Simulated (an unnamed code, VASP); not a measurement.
**One calculation of Sn, two programs**

```
CELL_PARAMETERS angstrom
3.37791 0.00000 0.00000
-1.68896 2.92536 0.00000
0.00000 0.00000 11.14996
ATOMIC_POSITIONS crystal
Sn 0.00000 0.00000 0.00000
Sn 0.00000 0.00000 0.50000
Sn 0.33333 0.66667 0.25000
Sn 0.66667 0.33333 0.75000
```

Alike in both runs: task single point; functional RPBE; k mesh 12 × 12 × 4; occupations fermi-dirac, width 0.1 eV; no spin polarisation.

|  | VASP | unnamed code |
| --- | --- | --- |
| version | VASP 6.6.1 | unnamed code |
| potentials or method | VASP PAW PBE potentials, release 64 (Sn_d) | plane waves (420 eV) with PAW, scalar-relativistic |
| plane-wave cutoff (eV) | 520 | 420 |
| valence electrons in the cell | 56 | 56 |

```tsv
	VASP	unnamed code	unnamed code less VASP
pressure (GPa)	2.1	2.1	+0.05
traceless stress, the component that is largest in VASP (GPa)	-0.13	-0.13	-0.002
```

VASP's potentials were made for PBE, not for RPBE.
